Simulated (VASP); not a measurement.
A run of VASP 6.6.1:

File INCAR:

```
SYSTEM = SrAl2
PREC = Accurate ; ENCUT = 400
EDIFF = 1E-6 ; ISMEAR = 0
SIGMA = 0.05 ; LREAL = .False.
LASPH = .True. ; NELM = 120
ALGO = Normal ; ISIF = 2
LWAVE = .False. ; LCHARG = .False.
GGA = PS ; NBANDS = 25
GGA_COMPAT = .False.
```

File KPOINTS:

```
Automatic mesh
0
Gamma
  2 2 2
  0 0 0
```

File POSCAR:

```
SrAl2
1.0
    0.0000000000      4.1287470000      4.1287470000
    4.1287470000      0.0000000000      4.1287470000
    4.1287470000      4.1287470000      0.0000000000
Sr Al
2 4
Direct
    0.4977465318      0.4979453815      0.5028984581
    0.7523955815      0.7510046026      0.7486913100
    0.1216003306      0.1267941581      0.1213741118
    0.6230470164      0.1260473214      0.1204952737
    0.1271523782      0.6264903129      0.1283633994
    0.1277386335      0.1240786854      0.6246041475
```

Potentials or basis: VASP PAW PBE potentials, release 64 (Sr_sv, Al).

The run is started by

```console
$ cat potpaw_PBE.64/Sr_sv/POTCAR potpaw_PBE.64/Al/POTCAR > POTCAR
$ mpirun -np 1 vasp_std > vasp.out
```

Hardware: 1 thread of AMD EPYC 7R13 Processor (Zen 3), on a shared host.

Task: Estimate the wall time of this run.

Result: Wall time 20 s on 1 thread of AMD EPYC 7R13 Processor (Zen 3) (shared host), peak memory 0.2 GiB. Counts: scf iterations 12, k points 8.
